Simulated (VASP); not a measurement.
Here is a VASP 6.6.1 calculation.

INCAR

```
SYSTEM = Si8HO16
PREC = Accurate ; ENCUT = 520
EDIFF = 1E-6 ; ISMEAR = -1
SIGMA = 0.05 ; LREAL = .False.
LASPH = .True. ; NELM = 200
ALGO = Normal ; ISIF = 2
LWAVE = .False. ; LCHARG = .False.
ISPIN = 2 ; MAGMOM = 0 0 0 0 0 0 0 0 0 0 0 0 0 0 0 0 0 0 0 0 0 0 0 0 0.79
LORBIT = 11 ; GGA = PE
IVDW = 12 ; NBANDS = 86
GGA_COMPAT = .False.
```

File KPOINTS:

```
Automatic mesh
0
Gamma
  1 1 1
  0 0 0
```

File POSCAR:

```
Si8HO16
1.0
    7.1600000000      0.0000000000      0.0000000000
    0.0000000000      7.1600000000      0.0000000000
    0.0000000000      0.0000000000      7.1600000000
Si O H
8 16 1
Direct
    0.2692597765      0.2781983240      0.2809916201
    0.2457541899      0.7146648045      0.7797346369
    0.7839525140      0.2189245810      0.7028212291
    0.7029329609      0.7908938547      0.2296089385
    1.0229748603      1.0172625698      1.0206703911
    0.4677793296     -0.0079189944      0.5191201117
    0.5415502793      0.4674162011     -0.0022067039
   -0.0143016760      0.5336452514      0.4677374302
    0.1177234637      0.1498324022      0.1573044693
    0.3545810056      0.8618715084      0.6609217877
    0.6573882682      0.3369413408      0.8600698324
    0.8307541899      0.6752234637      0.3843435754
    0.6557681564      0.6502374302      0.0528212291
    0.8651256983      0.3321229050      0.5319273743
    0.1588826816      0.8358240223      0.9578072626
    0.3391201117      0.1639106145      0.4611173184
    0.0681703911      0.6281145251      0.6493994413
    0.5081284916      0.8751256983      0.3368435754
    0.9622067039      0.1433240223      0.8338268156
    0.4577653631      0.3419832402      0.1834217877
    0.6580307263      0.0457122905      0.6235754190
    0.3697905028      0.5438966480      0.8721229050
    0.8193016760      0.9525279330      0.1252653631
    0.1530027933      0.4659916201      0.3323463687
    0.7092318436      0.6318994413      0.7232960894
```

Potentials or basis: VASP PAW PBE potentials, release 64 (Si, O, H).

The run is started by

```console
$ cat potpaw_PBE.64/Si/POTCAR potpaw_PBE.64/O/POTCAR potpaw_PBE.64/H/POTCAR > POTCAR
$ mpirun -np 1 vasp_gam > vasp.out
```

Estimate the net moment.

1.00 μB per cell.

What does it give for the dispersion energy per atom?

-0.114 eV.

Estimate the largest force.

5.095 eV/Å.

Forces in eV/Å, atoms in the order of the input:
```
Si  -1.540 -0.534 -0.529
Si  -2.044 -1.247  1.539
Si   0.310 -0.711  2.914
Si  -0.252 -0.284  0.276
Si  -2.739 -2.567 -3.269
Si  -0.080 -0.162  1.104
Si  -1.558 -1.189  0.252
Si  -1.764 -2.026  0.554
O    3.151  2.636  3.013
O    0.518  0.297 -0.496
O    0.850 -1.038 -0.925
O   -0.388  0.411 -0.901
O    0.362  0.620  1.693
O    1.161  2.324 -1.435
O   -1.088  0.607  0.231
O   -0.849  0.751  0.480
O    1.884  0.969  2.100
O    2.385 -1.963 -2.903
O   -0.391 -0.766 -0.186
O    1.739  1.314 -2.511
O    0.863  0.770  0.401
O   -1.635  0.780 -0.887
O    1.362  0.505 -0.288
O   -0.261  0.272 -0.078
H    0.003  0.229 -0.151
```

Caveat: the k points lie up to 0.88 Å⁻¹ apart, too coarse for converged energies, forces and pressures.

The PBE+D3(BJ) single point behind this (25 atoms in its input) took 3.1 min (wall time) on one MPI rank of Intel Xeon (Emerald Rapids). The host was shared with other jobs, which can slow a run.
